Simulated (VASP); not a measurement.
# MoS2 (g.a) in VASP: single point with PBEsol+D3(BJ)

Aim: the single point of MoS2 (g.a) with PBEsol+D3(BJ).

Program: VASP 6.6.1. These are calculated values, not measurements. Logs are shortened: lines on timing, memory, paths and dates and some standing lists are left out, and cuts for length are marked.

## 1. The cell of the first run

The cell holds a slab with vacuum, 3 atoms: a = 3.191 Å, b = 3.191 Å, c = 25.920 Å, α = 90.00°, β = 90.00°, γ = 120.00°.

## 2. Single point, PBEsol+D3(BJ)

The input, INCAR:

```
SYSTEM = MoS2
PREC = Accurate
ENCUT = 400
EDIFF = 1E-6
ISMEAR = 0
SIGMA = 0.04
LREAL = .False.
LASPH = .True.
NELM = 120
ALGO = Normal
ISIF = 2
LWAVE = .False.
LCHARG = .False.
LDIPOL = .True.
IDIPOL = 3
DIPOL = 0.5 0.5 0.365
GGA = PS
IVDW = 12
NBANDS = 20
GGA_COMPAT = .False.
NELMDL = -8
```

The input, KPOINTS:

```
regular mesh
0
Gamma
  12 12 1
  0 0 0
```

The input, POSCAR:

```
MoS2
1.0
    3.1908418390      0.0000000000      0.0000000000
   -1.5954209195      2.7633500920      0.0000000000
    0.0000000000      0.0000000000     25.9200000000
S Mo
2 1
Direct
    0.6666666667      0.3333333333      0.3062155847
    0.6666666667      0.3333333333      0.4246467221
    0.3333333333      0.6666666667      0.3655599806
```

Potentials or basis: VASP PAW PBE potentials, release 64 (S, Mo_sv).

Run with:

```bash
cat potpaw_PBE.64/S/POTCAR potpaw_PBE.64/Mo_sv/POTCAR > POTCAR
mpirun -np 1 vasp_std > vasp.out
```

OUTCAR:

```text
SYSTEM = MoS2
   PREC = Accurate
   ENCUT = 400
   EDIFF = 1E-6
   ISMEAR = 0
   LREAL = .False.
   LASPH = .True.
   NELM = 120
   ISIF = 2
   GGA = PS
   IVDW = 12
   NELMDL = -8
 IVDW          = 12

 ion  position               nearest neighbor table
   1  0.667  0.333  0.306-   3 2.40   3 2.40   3 2.40
   2  0.667  0.333  0.425-   3 2.40   3 2.40   3 2.40
   3  0.333  0.667  0.366-   2 2.40   2 2.40   2 2.40   1 2.40   1 2.40   1 2.40

  LATTYP: Found a hexagonal cell.
 ALAT       =     3.1908418390
 C/A-ratio  =     8.1232481294

  Lattice vectors:

 A1 = (   3.1908418390,   0.0000000000,   0.0000000000)
 A2 = (  -1.5954209195,   2.7633500920,   0.0000000000)
 A3 = (   0.0000000000,   0.0000000000,  25.9200000000)

Analysis of symmetry for initial positions (statically):
=====================================================================
 Subroutine PRICEL returns:
 Original cell was already a primitive cell.

 Routine SETGRP: Setting up the symmetry group for a
 hexagonal supercell.

 Subroutine GETGRP returns: Found  6 space group operations
 (whereof  6 operations were pure point group operations)
 out of a pool of 24 trial point group operations.

The static configuration has the point symmetry C_3v.

Analysis of symmetry for dynamics (positions and initial velocities):
=====================================================================
 Subroutine PRICEL returns:
 Original cell was already a primitive cell.

 Routine SETGRP: Setting up the symmetry group for a
 hexagonal supercell.

 Subroutine GETGRP returns: Found  6 space group operations
 (whereof  6 operations were pure point group operations)
 out of a pool of 24 trial point group operations.

The dynamic configuration has the point symmetry C_3v.

 Subroutine INISYM returns: Found  6 space group operations
 (whereof  6 operations are pure point group operations),
 and found     1 'primitive' translations

----------------------------------------------------------------------------------------

                                     Primitive cell

  volume of cell :     228.5473

  direct lattice vectors                    reciprocal lattice vectors
     3.190841839  0.000000000  0.000000000     0.313396919  0.180939795  0.000000000
    -1.595420919  2.763350092  0.000000000     0.000000000  0.361879591  0.000000000
     0.000000000  0.000000000 25.920000000     0.000000000  0.000000000  0.038580247

  length of vectors
     3.190841839  3.190841839 25.920000000     0.361879591  0.361879591  0.038580247

  position of ions in fractional coordinates (direct lattice)
     0.666666667  0.333333333  0.306215585
     0.666666667  0.333333333  0.424646722
     0.333333333  0.666666667  0.365559981

  ion indices of the primitive-cell ions
   primitive index   ion index
                 1           1
                 2           2
                 3           3

----------------------------------------------------------------------------------------

 KPOINTS: regular mesh

Automatic generation of k-mesh.
 Grid dimensions read from file:
 generate k-points for:   12   12    1

 Generating k-lattice:

  Cartesian coordinates                     Fractional coordinates (reciprocal lattice)
     0.026116410  0.015078316  0.000000000     0.083333333  0.000000000  0.000000000
     0.000000000  0.030156633  0.000000000     0.000000000  0.083333333  0.000000000
     0.000000000  0.000000000  0.038580247     0.000000000  0.000000000  1.000000000

  Length of vectors
     0.030156633  0.030156633  0.038580247

  Shift w.r.t. Gamma in fractional coordinates (k-lattice)
     0.000000000  0.000000000  0.000000000

 Subroutine IBZKPT returns following result:
 ===========================================

 Found     19 irreducible k-points:

 Following reciprocal coordinates:
            Coordinates               Weight
  0.000000  0.000000  0.000000      1.000000
  0.083333  0.000000  0.000000      6.000000
  0.166667 -0.000000  0.000000      6.000000
  0.250000  0.000000  0.000000      6.000000
  0.333333  0.000000  0.000000      6.000000
  0.416667 -0.000000  0.000000      6.000000
[... 11 lines left out ...]
  0.333333  0.250000  0.000000     12.000000
  0.333333  0.333333  0.000000      2.000000
   k-points           NKPTS =     19   k-points in BZ     NKDIM =     19   number of bands    NBANDS=     20
   number of dos      NEDOS =    301   number of ions     NIONS =      3
   total plane-waves  NPLWV = 103680
   dimension x,y,z NGX =    24 NGY =   24 NGZ =  180
   dimension x,y,z NGXF=    48 NGYF=   48 NGZF=  360
   ions per type =               2   1
   NGX,Y,Z   is equivalent  to a cutoff of  12.50, 12.50, 11.54 a.u.
   NGXF,Y,Z  is equivalent  to a cutoff of  25.01, 25.01, 23.09 a.u.
 SYSTEM =  MoS2
   PREC   = accura    normal or accurate (medium, high low for compatibility)
   ISTART =      0    job   : 0-new  1-cont  2-samecut
   ICHARG =      2    charge: 1-file 2-atom 10-const
   ISPIN  =      1    spin polarized calculation?
   LNONCOLLINEAR =      F non collinear calculations
   LSORBIT =      F    spin-orbit coupling
   LASPH  =      T    aspherical Exc in radial PAW
   ENCUT  =  400.0 eV  29.40 Ry    5.42 a.u.   5.20  5.20 42.27*2*pi/ulx,y,z
   NELM   =    120;   NELMIN=  2; NELMDL= -8     # of ELM steps
   EDIFF  = 0.1E-05   stopping-criterion for ELM
   LREAL  =      F    real-space projection
   EDIFFG = 0.1E-04   stopping-criterion for IOM
   NSW    =      0    number of steps for IOM
   IBRION =     -1    ionic relax: 0-MD 1-quasi-New 2-CG
   NFREE  =      0    steps in history (QN), initial steepest desc. (CG)
   ISIF   =      2    stress and relaxation
   ISYM   =      2    0-nonsym 1-usesym 2-fastsym
   POTIM  = 0.5000    time-step for ionic-motion
   TEBEG  =    0.0;   TEEND  =   0.0 temperature during run
   PSTRESS=    0.0 pullay stress
   NELECT =      26.0000    total number of electrons
   NUPDOWN=      -1.0000    fix difference up-down
   EMIN   =  10.00;   EMAX   =-10.00  energy-range for DOS
   EFERMI =   0.00;   METHOD = LEGACY
   ISMEAR =     0;   SIGMA  =   0.04  broadening in eV -4-tet -1-fermi 0-gaus
   EFERMI_NEDOS =   21; number of points for ismear=-14 and -15
   IALGO  =     38    algorithm
   IMIX   =      4    mixing-type and parameters
     AMIX     =   0.40;   BMIX     =  1.00
     AMIX_MAG =   1.60;   BMIX_MAG =  1.00
  volume/ion in A,a.u.               =      76.18       514.10
  Fermi-wavevector in a.u.,A,eV,Ry     =   0.793245  1.499015  8.561293  0.629237
  Thomas-Fermi vector in A             =   1.899142
   LORBIT       =      0    0 simple, 1 ext, 2 COOP (PROOUT), +10 PAW based schemes
   GGA     = PS    functional components
   LHFCALC =     F    Hartree Fock is set to
   AEXX    =    0.0000 exact exchange contribution
   IVDW    =    12    specifies the selected vdW correction
   LEPSILON=     F    determine dielectric tensor
   LRPA    =     F    only Hartree local field effects (RPA)
 non-spin polarized calculation
 Gauss-broadening in eV      SIGMA  =   0.04
  energy-cutoff  :      400.00
  volume of cell :      228.55
 maximum number of plane-waves:      4188
 NGX is ok and might be reduce to    24
   NGX = 11   NGY = 11   NGZ = 85

 dipolmoment           0.000000      0.000000     -0.000001 electrons x Angstroem

 number of electron      25.9999998 magnetization

 dipolmoment           0.000000      0.000000      0.000280 electrons x Angstroem

 Free energy of the ion-electron system (eV)
  ---------------------------------------------------
  ext. energy  EPLUGINS =         0.00000000
  ---------------------------------------------------
  free energy    TOTEN  =       -23.39949918 eV

  energy without entropy =      -23.39949918  energy(sigma->0) =      -23.39949918

 E-fermi :  -2.6855     XC(G=0):  -2.9515

 val. band max:       -2.8833527701   @ k =   0.0000   0.0000   0.0000
 cond. band min:      -1.4350349015   @ k =   0.3333   0.3333   0.0000
 fundamental gap:      1.4483178686
 Fermi energy:        -2.6855259627

 k-point     1 :       0.0000    0.0000    0.0000
  band No.  band energies     occupation
      1     -63.7487      2.00000
      2     -37.9310      2.00000
      3     -37.7314      2.00000
      4     -37.7314      2.00000
      5     -17.1204      2.00000
      6     -15.7088      2.00000
[... 12 lines left out ...]
     19       2.7134      0.00000
     20       3.0411      0.00000

 k-point     2 :       0.0833    0.0000    0.0000
  band No.  band energies     occupation
      1     -63.7462      2.00000
      2     -37.9259      2.00000
      3     -37.7571      2.00000
      4     -37.7373      2.00000
      5     -17.0171      2.00000
      6     -15.6695      2.00000
[... 12 lines left out ...]
     19       2.8480      0.00000
     20       3.2539      0.00000

 k-point     3 :       0.1667   -0.0000    0.0000
  band No.  band energies     occupation
      1     -63.7394      2.00000
      2     -37.9121      2.00000
      3     -37.8268      2.00000
      4     -37.7531      2.00000
      5     -16.7240      2.00000
      6     -15.5578      2.00000
[... 12 lines left out ...]
     19       3.2412      0.00000
     20       3.6810      0.00000

 k-point     4 :       0.2500    0.0000    0.0000
  band No.  band energies     occupation
      1     -63.7301      2.00000
      2     -37.9207      2.00000
      3     -37.8932      2.00000
      4     -37.7747      2.00000
      5     -16.2915      2.00000
      6     -15.3944      2.00000
[... 314 lines left out ...]
 k-point    18 :       0.3333    0.2500    0.0000
  band No.  band energies     occupation
      1     -63.7081      2.00000
      2     -38.0409      2.00000
      3     -37.9254      2.00000
      4     -37.8484      2.00000
      5     -15.0615      2.00000
      6     -14.9010      2.00000
[... 12 lines left out ...]
     19       5.2379      0.00000
     20       6.3380      0.00000

 k-point    19 :       0.3333    0.3333    0.0000
  band No.  band energies     occupation
      1     -63.7068      2.00000
      2     -38.0139      2.00000
      3     -37.9677      2.00000
      4     -37.8459      2.00000
      5     -14.9843      2.00000
      6     -14.8621      2.00000
[... 12 lines left out ...]
     19       4.6845      0.00000
     20       6.6344      0.00000

------------------------ aborting loop because EDIFF is reached ----------------------------------------

 vacuum level on the upper side and lower side of the slab       (xc-potential included)        -0.005        -0.011

 Edisp (eV)   -0.71734

 E8    (eV) :    -0.4703

  FORCE on cell =-STRESS in cart. coord.  units (eV):
  Direction    XX          YY          ZZ          XY          YZ          ZX
  --------------------------------------------------------------------------------------
  -------------------------------------------------------------------------------------
  Total      -2.13817    -2.13817     0.13261     0.00000     0.00000    -0.00000
  in kB     -14.98917   -14.98917     0.92965     0.00000     0.00000    -0.00000
  external pressure =       -9.68 kB  Pullay stress =        0.00 kB

 VOLUME and BASIS-vectors are now :
 -----------------------------------------------------------------------------
  energy-cutoff  :      400.00
  volume of cell :      228.55
      direct lattice vectors                 reciprocal lattice vectors
     3.190841839  0.000000000  0.000000000     0.313396919  0.180939795  0.000000000
    -1.595420919  2.763350092  0.000000000     0.000000000  0.361879591  0.000000000
     0.000000000  0.000000000 25.920000000     0.000000000  0.000000000  0.038580247

 POSITION                                       TOTAL-FORCE (eV/Angst)
 -----------------------------------------------------------------------------------
      1.59542      0.92112      7.93711        -0.000000      0.000000     -0.028516
      1.59542      0.92112     11.00684        -0.000000      0.000000      0.132163
     -0.00000      1.84223      9.47531         0.000000     -0.000000     -0.103648
 -----------------------------------------------------------------------------------
    total drift:                                0.000000     -0.000000      0.000007

  FREE ENERGIE OF THE ION-ELECTRON SYSTEM (eV)
  ---------------------------------------------------
  free  energy   TOTEN  =       -24.1168371165 eV

  energy  without entropy=      -24.1168371165  energy(sigma->0) =      -24.11683712

 vacuum level on the upper side and lower side of the slab         2.983         2.977
```

Wall time 3.3 min (1 thread of Intel Xeon 8259CL, shared host); peak memory 0.3 GiB.

What came out:

- Free energy: -24.1168 eV
- Largest force: 0.132 eV/Å
- Band gap on the k mesh: 1.45 eV, indirect (least direct gap 1.61 eV)
- Dispersion energy per atom: -0.239 eV

Forces on the atoms (eV/Å):
```
S    0.000  0.000 -0.029
S    0.000  0.000  0.132
Mo   0.000  0.000 -0.104
```

Caveat: the PAW data sets were made with another functional, which shifts forces and pressure a little.
